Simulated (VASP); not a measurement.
# Ca2Si3N3 (R32) in VASP: a series of runs

Ca2Si3N3 is run at these levels: PBE; tasks: single point.

Program: VASP 6.6.1. These are calculated values, not measurements. Logs are shortened: lines on timing, memory, paths and dates and some standing lists are left out, and cuts for length are marked.

### 1 The cell of the first run

Symmetry: R32, No. 155, trigonal system. Conventional cell: a = 7.019 Å, b = 7.019 Å, c = 8.445 Å, α = 90.00°, β = 90.00°, γ = 120.00°. Ca (site symmetry 3) has 6 N at 2.64 to 2.76 Å and 6 Si at 2.96 to 3.02 Å and 1 Ca at 3.04 Å within 3.5 Å. Si (site symmetry 2) has 2 N at 1.78 Å and 2 Si at 2.35 Å within 2.4 Å. Within 2.4 Å of N (site symmetry 2) lie 2 Si at 1.78 Å.

The cell was generated, and may not be a known phase.

### 2 Single point, PBE

Contents of INCAR:

```
PREC = Accurate ; ENCUT = 520
EDIFF = 1E-6 ; ISMEAR = 0
SIGMA = 0.1 ; LREAL = False
LASPH = True ; NELM = 80
ALGO = Fast ; ISIF = 2
LWAVE = False ; LCHARG = False
GGA = PE ; NBANDS = 34
```

Contents of KPOINTS:

```
Automatic mesh
0
Gamma
  6 6 6
```

Contents of POSCAR:

```
Ca2Si3N3
1.0
    3.5096181884      2.0262790059      2.8149272176
   -3.5096181884      2.0262790059      2.8149272176
    0.0000000000     -4.0525580117      2.8149272176
Ca Si N
2 3 3
Direct
    0.8198506767      0.8198506767      0.8198506767
    0.1801493233      0.1801493233      0.1801493233
    0.3067399242      0.5000000000      0.6932600758
    0.6932600758      0.3067399242      0.5000000000
    0.5000000000      0.6932600758      0.3067399242
    0.6925986700      0.0000000000      0.3074013300
    0.3074013300      0.6925986700      0.0000000000
    0.0000000000      0.3074013300      0.6925986700
```

Potentials or basis: VASP PAW PBE potentials, release 64 (Ca_sv, Si, N).

Command:

```
$ cat potpaw_PBE.64/Ca_sv/POTCAR potpaw_PBE.64/Si/POTCAR potpaw_PBE.64/N/POTCAR > POTCAR
$ mpirun -np 1 vasp_std > vasp.out
```

OUTCAR:

```text
PREC = Accurate
   ENCUT = 520
   EDIFF = 1E-6
   ISMEAR = 0
   LREAL = False
   LASPH = True
   NELM = 80
   ISIF = 2
   GGA = PE

 ion  position               nearest neighbor table
   1  0.820  0.820  0.820-   3 2.96   4 2.96   5 2.96   5 3.02   4 3.02   3 3.02   2 3.04
   2  0.180  0.180  0.180-   5 2.96   4 2.96   3 2.96   3 3.02   4 3.02   5 3.02   1 3.04
   3  0.307  0.500  0.693-   7 1.78   8 1.78   4 2.35   5 2.35   1 2.96   2 2.96   2 3.02   1 3.02

   4  0.693  0.307  0.500-   6 1.78   8 1.78   3 2.35   5 2.35   1 2.96   2 2.96   1 3.02   2 3.02

   5  0.500  0.693  0.307-   7 1.78   6 1.78   4 2.35   3 2.35   2 2.96   1 2.96   1 3.02   2 3.02

   6  0.693  0.000  0.307-   4 1.78   5 1.78
   7  0.307  0.693  0.000-   3 1.78   5 1.78
   8  0.000  0.307  0.693-   4 1.78   3 1.78

  LATTYP: Found a trigonal (rhomboedric) cell.
 ALAT       =     4.9342721529
 COS(alpha) =    -0.0118206549

  Lattice vectors:

 A1 = (   3.5096181884,   2.0262790059,   2.8149272176)
 A2 = (  -3.5096181884,   2.0262790059,   2.8149272176)
 A3 = (   0.0000000000,  -4.0525580117,   2.8149272176)

Analysis of symmetry for initial positions (statically):
=====================================================================
 Subroutine PRICEL returns:
 Original cell was already a primitive cell.

 Routine SETGRP: Setting up the symmetry group for a
 trigonal (rhombohedral) supercell.

 Subroutine GETGRP returns: Found  6 space group operations
 (whereof  6 operations were pure point group operations)
 out of a pool of 12 trial point group operations.

The static configuration has the point symmetry D_3 .

Analysis of symmetry for dynamics (positions and initial velocities):
=====================================================================
 Subroutine PRICEL returns:
 Original cell was already a primitive cell.

 Routine SETGRP: Setting up the symmetry group for a
 trigonal (rhombohedral) supercell.

 Subroutine GETGRP returns: Found  6 space group operations
 (whereof  6 operations were pure point group operations)
 out of a pool of 12 trial point group operations.

The dynamic configuration has the point symmetry D_3 .

 Subroutine INISYM returns: Found  6 space group operations
 (whereof  6 operations are pure point group operations),
 and found     1 'primitive' translations

----------------------------------------------------------------------------------------

                                     Primitive cell

  volume of cell :     120.1095

  direct lattice vectors                    reciprocal lattice vectors
     3.509618188  2.026279006  2.814927218     0.142465640  0.082252575  0.118416324
    -3.509618188  2.026279006  2.814927218    -0.142465640  0.082252575  0.118416324
     0.000000000 -4.052558012  2.814927218     0.000000000 -0.164505151  0.118416324

  length of vectors
     4.934272153  4.934272153  4.934272153     0.202692798  0.202692798  0.202692798

  position of ions in fractional coordinates (direct lattice)
     0.819850677  0.819850677  0.819850677
     0.180149323  0.180149323  0.180149323
     0.306739924  0.500000000  0.693260076
     0.693260076  0.306739924  0.500000000
     0.500000000  0.693260076  0.306739924
     0.692598670  0.000000000  0.307401330
     0.307401330  0.692598670  0.000000000
     0.000000000  0.307401330  0.692598670

  ion indices of the primitive-cell ions
   primitive index   ion index
                 1           1
                 2           2
                 3           3
                 4           4
                 5           5
                 6           6
                 7           7
                 8           8

----------------------------------------------------------------------------------------

 KPOINTS: Automatic mesh

Automatic generation of k-mesh.
 Grid dimensions read from file:
 generate k-points for:    6    6    6

 Generating k-lattice:

  Cartesian coordinates                     Fractional coordinates (reciprocal lattice)
     0.023744273  0.013708763  0.019736054     0.166666667  0.000000000  0.000000000
    -0.023744273  0.013708763  0.019736054     0.000000000  0.166666667  0.000000000
     0.000000000 -0.027417525  0.019736054    -0.000000000 -0.000000000  0.166666667

  Length of vectors
     0.033782133  0.033782133  0.033782133

  Shift w.r.t. Gamma in fractional coordinates (k-lattice)
     0.000000000  0.000000000  0.000000000

 Subroutine IBZKPT returns following result:
 ===========================================

 Found     32 irreducible k-points:

 Following reciprocal coordinates:
            Coordinates               Weight
  0.000000  0.000000  0.000000      1.000000
  0.166667  0.000000  0.000000      6.000000
  0.333333  0.000000  0.000000      6.000000
  0.500000  0.000000  0.000000      3.000000
  0.166667  0.166667 -0.000000      6.000000
  0.333333  0.166667 -0.000000     12.000000
[... 16 lines left out ...]
  0.500000  0.500000  0.166667      6.000000
 -0.333333  0.500000  0.166667     12.000000
 [... further k-points ...]
   k-points           NKPTS =     32   k-points in BZ     NKDIM =     32   number of bands    NBANDS=     34
   number of dos      NEDOS =    301   number of ions     NIONS =      8
   total plane-waves  NPLWV =  64000
   dimension x,y,z NGX =    40 NGY =   40 NGZ =   40
   dimension x,y,z NGXF=    80 NGYF=   80 NGZF=   80
   ions per type =               2   3   3
   NGX,Y,Z   is equivalent  to a cutoff of  13.48, 13.48, 13.48 a.u.
   NGXF,Y,Z  is equivalent  to a cutoff of  26.95, 26.95, 26.95 a.u.
 SYSTEM =  unknown system
   PREC   = accura    normal or accurate (medium, high low for compatibility)
   ISTART =      0    job   : 0-new  1-cont  2-samecut
   ICHARG =      2    charge: 1-file 2-atom 10-const
   ISPIN  =      1    spin polarized calculation?
   LNONCOLLINEAR =      F non collinear calculations
   LSORBIT =      F    spin-orbit coupling
   LASPH  =      T    aspherical Exc in radial PAW
   ENCUT  =  520.0 eV  38.22 Ry    6.18 a.u.   9.17  9.17  9.17*2*pi/ulx,y,z
   NELM   =     80;   NELMIN=  2; NELMDL= -5     # of ELM steps
   EDIFF  = 0.1E-05   stopping-criterion for ELM
   LREAL  =      F    real-space projection
[... 7 lines left out ...]
   TEBEG  =    0.0;   TEEND  =   0.0 temperature during run
   PSTRESS=    0.0 pullay stress
   NELECT =      47.0000    total number of electrons
   NUPDOWN=      -1.0000    fix difference up-down
   EMIN   =  10.00;   EMAX   =-10.00  energy-range for DOS
   EFERMI =   0.00;   METHOD = LEGACY
   ISMEAR =     0;   SIGMA  =   0.10  broadening in eV -4-tet -1-fermi 0-gaus
   EFERMI_NEDOS =   21; number of points for ismear=-14 and -15
   IALGO  =     68    algorithm
   IMIX   =      4    mixing-type and parameters
     AMIX     =   0.40;   BMIX     =  1.00
     AMIX_MAG =   1.60;   BMIX_MAG =  1.00
  volume/ion in A,a.u.               =      15.01       101.32
  Fermi-wavevector in a.u.,A,eV,Ry     =   1.197425  2.262805 19.508391  1.433826
  Thomas-Fermi vector in A             =   2.333340
   LORBIT       =      0    0 simple, 1 ext, 2 COOP (PROOUT), +10 PAW based schemes
   GGA     = PE    functional components
   LHFCALC =     F    Hartree Fock is set to
   AEXX    =    0.0000 exact exchange contribution
   IVDW    =     0    specifies the selected vdW correction
   LEPSILON=     F    determine dielectric tensor
   LRPA    =     F    only Hartree local field effects (RPA)
 non-spin polarized calculation
 RMM-DIIS sequential band-by-band and
 Gauss-broadening in eV      SIGMA  =   0.10
  energy-cutoff  :      520.00
  volume of cell :      120.11
 maximum number of plane-waves:      3250
 NGX is ok and might be reduce to    40

 number of electron      46.9999997 magnetization

 Free energy of the ion-electron system (eV)
  ---------------------------------------------------
  ext. energy  EPLUGINS =         0.00000000
  ---------------------------------------------------
  free energy    TOTEN  =       -49.69185159 eV

  energy without entropy =      -49.67498151  energy(sigma->0) =      -49.68341655

 E-fermi :   6.5930     XC(G=0): -10.0951

 val. band max:        6.5727382455   @ k =  -0.3333   0.5000   0.3333
 cond. band min:       6.5999462391   @ k =   0.0000   0.0000   0.0000
 fundamental gap:      0.0272079936
 Fermi energy:         6.5929676480

 k-point     1 :       0.0000    0.0000    0.0000
  band No.  band energies     occupation
      1     -34.9557      2.00000
      2     -34.9019      2.00000
      3     -16.1752      2.00000
      4     -16.0326      2.00000
      5     -16.0326      2.00000
      6     -16.0091      2.00000
[... 26 lines left out ...]
     33      10.6415      0.00000
     34      11.0257      0.00000

 k-point     2 :       0.1667    0.0000    0.0000
  band No.  band energies     occupation
      1     -34.9550      2.00000
      2     -34.9024      2.00000
      3     -16.1764      2.00000
      4     -16.0565      2.00000
      5     -16.0199      2.00000
      6     -16.0173      2.00000
[... 26 lines left out ...]
     33      10.6981      0.00000
     34      11.0401      0.00000

 k-point     3 :       0.3333    0.0000    0.0000
  band No.  band energies     occupation
      1     -34.9537      2.00000
      2     -34.9034      2.00000
      3     -16.1786      2.00000
      4     -16.0828      2.00000
      5     -16.0225      2.00000
      6     -16.0131      2.00000
[... 26 lines left out ...]
     33      10.7273      0.00000
     34      10.9121      0.00000

 k-point     4 :       0.5000    0.0000    0.0000
  band No.  band energies     occupation
      1     -34.9530      2.00000
      2     -34.9039      2.00000
      3     -16.1794      2.00000
      4     -16.0950      2.00000
      5     -16.0239      2.00000
      6     -16.0111      2.00000
[... 26 lines left out ...]
     33      11.0429      0.00000
     34      11.4979      0.00000

 k-point     5 :       0.1667    0.1667   -0.0000
  band No.  band energies     occupation
      1     -34.9543      2.00000
      2     -34.9029      2.00000
      3     -16.1745      2.00000
      4     -16.0767      2.00000
      5     -16.0282      2.00000
      6     -16.0095      2.00000
[... 621 lines left out ...]
 k-point    22 :      -0.1667    0.3333    0.1667
  band No.  band energies     occupation
      1     -34.9527      2.00000
      2     -34.9040      2.00000
      3     -16.1880      2.00000
      4     -16.0917      2.00000
      5     -16.0542      2.00000
      6     -15.9994      2.00000
[... 26 lines left out ...]
     33      10.7688      0.00000
     34      10.8386      0.00000

 k-point    23 :       0.5000    0.5000    0.1667
  band No.  band energies     occupation
      1     -34.9505      2.00000
      2     -34.9055      2.00000
      3     -16.2096      2.00000
      4     -16.1307      2.00000
      5     -16.0576      2.00000
      6     -15.9998      2.00000
[... 26 lines left out ...]
     33      10.7002      0.00000
     34      10.7662      0.00000

 k-point    24 :      -0.3333    0.5000    0.1667
  band No.  band energies     occupation
      1     -34.9511      2.00000
      2     -34.9051      2.00000
      3     -16.2019      2.00000
      4     -16.1180      2.00000
      5     -16.0625      2.00000
      6     -15.9972      2.00000
[... 26 lines left out ...]
     33      10.6930      0.00000
     34      10.9952      0.00000

 [... further k-points ...]

------------------------ aborting loop because EDIFF is reached ----------------------------------------

  FORCE on cell =-STRESS in cart. coord.  units (eV):
  Direction    XX          YY          ZZ          XY          YZ          ZX
  --------------------------------------------------------------------------------------
  -------------------------------------------------------------------------------------
  Total        0.0196538      0.0196538      0.0265466      0.0000000      0.0000000      0.0000000
  in kB        0.2621677      0.2621677      0.3541137      0.0000000      0.0000000      0.0000000
  external PRESSURE =       0.2928164 kB  Pullay stress =       0.0000000 kB

 VOLUME and BASIS-vectors are now :
 -----------------------------------------------------------------------------
  energy-cutoff  :      520.00
  volume of cell :      120.11
      direct lattice vectors                 reciprocal lattice vectors
     3.509618188  2.026279006  2.814927218     0.142465640  0.082252575  0.118416324
    -3.509618188  2.026279006  2.814927218    -0.142465640  0.082252575  0.118416324
     0.000000000 -4.052558012  2.814927218     0.000000000 -0.164505151  0.118416324

 POSITION                                       TOTAL-FORCE (eV/Angst)
 -----------------------------------------------------------------------------------
      0.00000      0.00000      6.92346         0.000000      0.000000      0.003034
      0.00000      0.00000      1.52132         0.000000     -0.000000     -0.003034
     -0.67827     -1.17480      4.22239         0.003187      0.005519     -0.000000
      1.35654      0.00000      4.22239        -0.006373     -0.000000     -0.000000
     -0.67827      1.17480      4.22239         0.003187     -0.005519     -0.000000
      2.43076      0.15764      2.81493        -0.009207     -0.015946     -0.000000
     -1.35190      2.02628      2.81493         0.018413     -0.000000     -0.000000
     -1.07886     -2.18392      2.81493        -0.009207      0.015946     -0.000000
 -----------------------------------------------------------------------------------
    total drift:                                0.000000     -0.000000      0.000000

  FREE ENERGIE OF THE ION-ELECTRON SYSTEM (eV)
  ---------------------------------------------------
  free  energy   TOTEN  =       -49.6918515877 eV

  energy  without entropy=      -49.6749815050  energy(sigma->0) =      -49.68341655
```

It took 2.5 min on 1 thread of Oxide Virtual Turin-like, shared host; peak memory 0.27 GiB.

Results:

| Quantity | Value |
| --- | --- |
| Free energy | -49.6919 eV |
| Pressure | 0.0 GPa |
| Largest force | 0.018 eV/Å |
| Band gap on the k mesh | zero (an odd number of electrons rules out a gap without spin polarisation) |

Forces in eV/Å, atoms in the order of the input:
```
Ca   0.000  0.000  0.003
Ca   0.000  0.000 -0.003
Si   0.003  0.006  0.000
Si  -0.006  0.000  0.000
Si   0.003 -0.006  0.000
N   -0.009 -0.016  0.000
N    0.018  0.000  0.000
N   -0.009  0.016  0.000
```

Levels at points of the mesh, in eV from the Fermi level:
| k point | band 20 | band 21 | band 22 | band 23 | band 24 | band 25 | band 26 | band 27 | band 28 | band 29 |
| --- | --- | --- | --- | --- | --- | --- | --- | --- | --- | --- |
| (0.00, 0.00, 0.00) | -3.89 | -2.50 | -2.50 | -2.45 | 0.01 | 0.27 | 2.30 | 2.53 | 2.53 | 3.11 |
| (0.50, 0.00, 0.00) | -3.79 | -3.39 | -2.44 | -1.66 | -0.33 | 0.86 | 2.17 | 2.42 | 2.77 | 3.12 |
| (0.50, 0.50, 0.00) | -3.80 | -2.88 | -1.71 | -1.41 | -0.03 | 0.90 | 1.85 | 1.97 | 2.47 | 2.69 |
| (0.50, 0.50, 0.50) | -3.29 | -3.29 | -1.04 | -1.04 | -0.52 | 1.37 | 1.37 | 2.17 | 2.32 | 2.32 |

Caveat: an odd number of electrons without spin polarisation forces a metal; a magnetic or distorted state may lie lower.

[end of part 1 of 2]

The gap in the log of VASP goes by the Fermi energy; the results here count the filled bands.